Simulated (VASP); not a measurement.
Runs of VASP 6.6.1 on InSb3. The structure is that of space group P4/mmm (No. 123), or close to it. The cells are those of the table. 

| cell | gap on the mesh (eV) | pressure (GPa) |
| --- | --- | --- |
| a = 4.733, b = 4.733, c = 4.355 Å, 4 atoms | none | (b) |
| a = 4.923, b = 4.923, c = 4.544 Å, 4 atoms | none | (a) |
| a = 4.544, b = 4.544, c = 5.112 Å, 4 atoms | none | 0.2 |
| a = 4.544, b = 4.544, c = 4.923 Å, 4 atoms | none | 2.7 |
| a = 4.733, b = 4.733, c = 5.112 Å, 4 atoms | none | -3.8 |
| a = 5.112, b = 5.112, c = 4.355 Å, 4 atoms | none | -3.8 |
| a = 4.355, b = 4.355, c = 5.112 Å, 4 atoms | none | 6.6 |
| a = 4.923, b = 4.923, c = 4.355 Å, 4 atoms | none | 0.1 |

Alike in all rows: task single point; level PBE+D3(BJ); potentials or basis VASP PAW PBE potentials, release 64 (In_d, Sb); no spin polarisation; k mesh 10 × 10 × 10; cutoff (eV) 520; smearing gaussian 0.15 eV.

Q: Fill in the values left out.

A: (a) -2.1; (b) 5.7.

Caveats: spin-orbit coupling is left out, which moves the levels of the heavy elements; the cell stands under pressure (at least some runs); the cell stands under tension (at least some runs).

A k mesh can miss the band edges, and the runs leave out spin-orbit coupling on In, Sb.

A gap of «none» marks levels without a gap at the run's occupations.

Time and hardware: 8 timed runs behind this (PBE+D3(BJ) single point; inputs of 4 atoms) took 71 s to 3.5 min of wall time each (median 2.2 min), on one MPI rank of Intel Xeon 6975P-C (Granite Rapids). Launch command: `mpirun -np 1 vasp_std > vasp.out`. The hosts were shared, so the times are rough.
